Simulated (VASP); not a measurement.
Set up this calculation in VASP 6.6.1, as the native input.

```
Task                   : single point
Functional             : PBE
Potentials or basis    : VASP PAW PBE potentials, release 64 (Si, Mo_sv)
Cutoff                 : 500 eV
k mesh                 : 3 × 3 × 3
Occupations            : gaussian, width 0.2 eV
Spin                   : no spin polarisation
Dipole correction      : no
Further INCAR settings : ALGO = Normal; EDIFF = 1e-06; NBANDS = 33
```

The structure of Si5Mo2 lies in POSCAR:

```
Si5Mo2
1.0
    3.8155940858      2.2029342743      3.2431953856
   -3.8155940858      2.2029342743      3.2431953856
    0.0000000000     -4.4058685434      3.2431953891
Si Mo
5 2
Direct
    0.5000000000      0.5000000000      0.0000000000
    0.0000000000      0.5000000000      0.5000000000
    0.5000000000      0.0000000000      0.5000000000
    0.5000000000      0.5000000000      0.5000000000
    0.0000000000      0.0000000000      0.0000000000
    0.2525825862      0.2525825862      0.2525825862
    0.7474174138      0.7474174138      0.7474174138
```

The cell was generated, and may not be a known phase.

One way to write it, as run:

INCAR

```
SYSTEM = Si5Mo2
PREC = Accurate ; ENCUT = 500
EDIFF = 1E-6 ; ISMEAR = 0
SIGMA = 0.2 ; LREAL = .False.
LASPH = .True. ; NELM = 120
ALGO = Normal ; ISIF = 2
LWAVE = .False. ; LCHARG = .False.
GGA = PE ; NBANDS = 33
GGA_COMPAT = .False.
```

KPOINTS

```
regular mesh
0
Gamma
  3 3 3
  0 0 0
```

Potentials or basis: VASP PAW PBE potentials, release 64 (Si, Mo_sv).

Command:

```bash
$ cat potpaw_PBE.64/Si/POTCAR potpaw_PBE.64/Mo_sv/POTCAR > POTCAR
$ mpirun -np 1 vasp_std > vasp.out
```

Results of the run:

```
Pressure               : 0.1 GPa
Largest force          : 0.039 eV/Å
Band gap on the k mesh : zero (bands 24 and 25 overlap by 0.05 eV)
```

Caveat: the k points lie up to 0.38 Å⁻¹ apart.

Run time: 37 s on 1 thread of Intel Xeon 8481C (shared host), peak memory 0.24 GiB.
